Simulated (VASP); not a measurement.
Runs of VASP 6.6.1 on Mo. The structure is that of space group Pm-3m (No. 221), or close to it. The cells are those of the table. This isn't the form of Mo at room conditions, which is bcc.

```csv
task,cell,cutoff (eV),gap on the mesh (eV),pressure (GPa)
single point,"a = 2.605 Å, angles 90.0, 90.0, 88.3°, 1 atom",520,none,0.3
electric field gradients,"a = 2.631, b = 2.631, c = 2.605 Å, 1 atom",520,none,(a)
single point,"a = 2.605 Å, 1 atom",500,none,0.4
relaxation of cell and atoms,"relaxed from a = 2.722 Å, 1 atom",600,none,0.0
single point,"a = 2.605 Å, 1 atom",520,none,0.4
```

Alike in all rows: level PBE; potentials or basis VASP PAW PBE potentials, release 64 (Mo_sv); no spin polarisation; k mesh 12 × 12 × 12; smearing fermi-dirac 0.03 eV.

Q: Fill in the values left out.

A: (a) -3.3.

Caveats: the cell stands under tension (at least some runs).

A k mesh can miss the band edges, and the runs leave out spin-orbit coupling on Mo.

A gap of «none» marks levels without a gap at the run's occupations.

Time and hardware: 5 timed runs behind this took 5.6 s to 2 min of wall time each (median 46 s), on one MPI rank of AMD EPYC 7R13 or Intel Xeon 6975P-C (Granite Rapids). The hosts were shared, so the times are rough.
